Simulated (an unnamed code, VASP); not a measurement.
## CdSe in VASP and in the unnamed code

```
Cd Se
1.0
     4.29850    0.00000    0.00000
    -2.14925    3.72261    0.00000
     0.00000    0.00000    7.01520
Cd Se
2 2
Direct
  0.66667 0.33333 0.00000
  0.33333 0.66667 0.50000
  0.66667 0.33333 0.36787
  0.33333 0.66667 0.86787
```

Change from the starting cell: all Se atoms moved -0.050 Å, as atom 3 along Cartesian [0 0 1].

Alike in both runs: task single point; functional PBE; k mesh 9 × 9 × 4; occupations gaussian, width 0.05 eV; no spin polarisation.

```csv
,VASP,unnamed code
version,VASP 6.6.1,unnamed code
potentials or method,"VASP PAW PBE potentials, release 64 (Cd, Se)","scalar-relativistic, plane waves, PAW"
plane-wave cutoff (eV),500,420
valence electrons in the cell,36,72
```

|  | VASP | unnamed code | unnamed code less VASP |
| --- | --- | --- | --- |
| gap on the k mesh at the Fermi level (eV) | 0.65 | 0.65 | 0.000 |
| least direct gap on the mesh (eV) | 0.65 | 0.65 | 0.000 |
| pressure (GPa) | 3.4 | 3.0 | -0.32 |
| traceless stress, the component that is largest in VASP (GPa) | 1.45 | 1.39 | -0.056 |
| rms of the force components (eV/Å) | 0.178 | 0.173 | -0.0047 |

Atom by atom the forces differ by 0.005 eV/Å (rms over components). VASP's potentials hold 36 valence electrons a cell and the unnamed code's 72, so a difference there can come from the potentials and not from the codes.

Run times:

|  | VASP | unnamed code |
| --- | --- | --- |
| wall time | not given | 12 s |
| run on | 1 core | 1 thread |
| processor | Intel Xeon 8259CL | not recorded |
| launch command | `mpirun -np 1 vasp_std > vasp.out` | `dft run input.yaml --threads 1 --pin off --max-ram 1228MiB --backend cpu --events-out ev --progress --plain --runs-dir out` |

Each run was timed once on a shared host, so it is rough. A time includes anything else that the run computed. The unnamed code was a development build.
